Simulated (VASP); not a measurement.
Write the native input for VASP 6.6.1 that does the following.

```
Task                   : electric field gradients
Functional             : PBE
Potentials or basis    : VASP PAW PBE potentials, release 64 (O, In_d)
Cutoff                 : 520 eV
k mesh                 : 10 × 10 × 10
Occupations            : fermi-dirac, width 0.03 eV
Spin                   : no spin polarisation
Dipole correction      : no
Further INCAR settings : ALGO = Normal; EDIFF = 1e-08; NBANDS = 23
```

The structure of In2O (fluorite type) lies in POSCAR:

```
In2O
1.0
    0.0000000000      3.2062682673      3.2062682673
    3.2062682673      0.0000000000      3.2062682673
    3.2062682673      3.2062682673      0.0000000000
O In
1 2
Direct
    0.0000000000      0.0000000000      0.0000000000
    0.2500000000      0.2500000000      0.2500000000
    0.7500000000      0.7500000000      0.7500000000
```

One way to write it, as run:

INCAR

```
SYSTEM = In2O
PREC = Accurate
ENCUT = 520
EDIFF = 1E-8
ISMEAR = -1
SIGMA = 0.03
LREAL = .FALSE.
LASPH = .TRUE.
NELM = 60
ALGO = Normal
ISIF = 2
LWAVE = .FALSE.
LCHARG = .FALSE.
GGA = PE
LEFG = .TRUE.
NBANDS = 23
```

KPOINTS

```
regular mesh
0
G
  10 10 10
  0 0 0
```

Potentials or basis: VASP PAW PBE potentials, release 64 (O, In_d).

Run with:

```sh
$ cat potpaw_PBE.64/O/POTCAR potpaw_PBE.64/In_d/POTCAR > POTCAR
$ mpirun -np 1 vasp_std > vasp.out
```

Results of the run:

```
Pressure                                : 0.0 GPa
Band gap on the k mesh                  : zero (bands 16 and 17 overlap by 1.79 eV)
Largest electric field gradient by atom : under 0.05 V/Å² on every atom
```

Caveat: spin-orbit coupling is left out, which moves the levels of the heavy elements.

Run time: 83 s on 1 thread of Intel(R) Xeon(R) Platinum 8259CL CPU @ 2.50GHz (Skylake/Cascade Lake) (shared host), peak memory 0.23 GiB.
